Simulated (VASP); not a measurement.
The system is BN.

```
B N
1.0
     1.25012    0.72176    3.25333
    -1.25012    0.72176    3.25333
     0.00000   -1.44352    3.25333
B N
1 1
Direct
  0.99969 0.99969 0.99969
  0.33274 0.33274 0.33274
```

Base run:

| Quantity | Value |
| --- | --- |
| Program | VASP 6.6.1 |
| Functional | LDA |
| Potentials or basis | VASP PAW LDA potentials, release 64 (B, N) |
| Cutoff | 520 eV |
| k mesh | 12 × 12 × 12 |
| Occupations | gaussian, width 0.01 eV |
| Spin | no spin polarisation |

Its results: band gap on the k mesh 4.02 eV (least direct gap 4.57 eV); pressure -3.1 GPa.

The run is repeated on the same cell with these changes: functional from LDA to r2SCAN; potentials or basis from VASP PAW LDA potentials, release 64 (B, N) to VASP PAW PBE potentials, release 64 (B, N). What comes out?

Band gap on the k mesh 4.76 eV (least direct gap 5.41 eV); pressure 1.1 GPa.

Caveats: the cell stands under tension (at least some runs); the PAW data sets were made with another functional, which shifts forces and pressure a little (at least some runs).

A k mesh can miss the band edges.

Wall time of the runs with 2 atoms in the input: LDA single point, 27 s; r2SCAN single point, 1.9 min. They ran on one MPI rank of Intel Xeon 6975P-C (Granite Rapids). Launch command: `mpirun -np 1 vasp_std > vasp.out`. The times give a sense of scale, and aren't a controlled comparison. The hosts were shared with other jobs, which can slow a run.
